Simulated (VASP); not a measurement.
A run of VASP 6.6.1:

Contents of INCAR:

```
ALGO     = Normal         # electronic algorithm
EDIFF    = 1E-6           # SCF threshold, eV
ENCUT    = 600            # plane-wave cutoff, eV
GGA      = PE             # functional
GGA_COMPAT= F            
ISIF     = 2              # what is computed and relaxed
ISMEAR   = -1             # smearing method
LASPH    = T              # aspherical terms in the spheres
LCHARG   = F              # write CHGCAR
LMAXMIX  = 6              # l up to which the mixer works
LREAL    = F              # projectors in reciprocal space
LWAVE    = F              # write WAVECAR
NBANDS   = 25             # bands
NELM     = 200            # most SCF steps
PREC     = Accurate       # precision mode
SIGMA    = 0.1            # smearing width, eV
```

KPOINTS

```
k-points
0
Gamma
  6 6 6
```

POSCAR

```
RbLaF2
1.0
    3.8115850000      0.0000000000      0.0000000000
   -1.9057930000      3.3009310000      0.0000000000
    0.0000000000     -2.2006170000      6.6737610000
La Rb F
1 1 2
Direct
    0.5000000000      0.0000000000      0.5000000000
    0.0000000000      0.0000000000      0.0000000000
    0.2200000000      0.4400000000      0.6600000000
    0.7800000000      0.5600000000      0.3400000000
```

Potentials or basis: VASP PAW PBE potentials, release 64 (La, Rb_sv, F).

The run is started by

```console
$ cat potpaw_PBE.64/La/POTCAR potpaw_PBE.64/Rb_sv/POTCAR potpaw_PBE.64/F/POTCAR > POTCAR
$ mpirun -np 1 vasp_std > vasp.out
```

Hardware: 1 thread of Intel(R) Xeon(R) Processor (Emerald Rapids), on a shared host.

Problem. How long does it take, and how much memory?

Solution. Wall time 3.3 min on 1 thread of Intel(R) Xeon(R) Processor (Emerald Rapids) (shared host), peak memory 0.28 GiB. Counts: scf iterations 14, k points 32.
